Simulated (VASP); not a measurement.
A run of VASP 6.6.1:

The input POSCAR:

```
ZnS
1.0
    2.6675717411      2.6675717411      0.0000000000
   -2.6675717411      2.6675717411      0.0000000000
    0.0000000000      2.6675717411      2.7263962035
Zn S
1 1
Direct
    0.7500000000      0.2500000000      0.5000000000
    0.0000000000      0.0000000000      0.0000000000
```

The input INCAR.step1:

```
  ALGO = Normal
  EDIFF = 1E-4
  ENCUT = 520
  GGA = PE
  ISMEAR = 0
  LASPH = True
  LCHARG = False
  LREAL = False
  LWAVE = True
  NBANDS = 16
  NELM = 100
  PREC = Accurate
  SIGMA = 0.01
```

Contents of INCAR.step2:

```
  ALGO = Normal
  EDIFF = 1E-6
  ENCUT = 520
  ISIF = 2
  ISMEAR = 0
  ISTART = 1
  LASPH = True
  LCHARG = False
  LMIXTAU = True
  LREAL = False
  LWAVE = False
  METAGGA = R2SCAN
  NBANDS = 16
  NELM = 100
  PREC = Accurate
  SIGMA = 0.01
```

Contents of KPOINTS:

```
k-points
0
Gamma
  8 8 8
```

Potentials or basis: VASP PAW PBE potentials, release 64 (Zn, S).

Run with:

```bash
$ cat potpaw_PBE.64/Zn/POTCAR potpaw_PBE.64/S/POTCAR > POTCAR
$ cp INCAR.step1 INCAR
$ mpirun -np 1 vasp_std > vasp.out
$ cp INCAR.step2 INCAR
$ mpirun -np 1 vasp_std > vasp.out
```

Hardware: 1 thread of AMD EPYC 7R13 Processor (Zen 3), on a shared host.

How long does it take, and how much memory?

It took 2.3 min on 1 thread of AMD EPYC 7R13 Processor (Zen 3) (shared host), peak memory 0.15 GiB. Counts: k points 59.
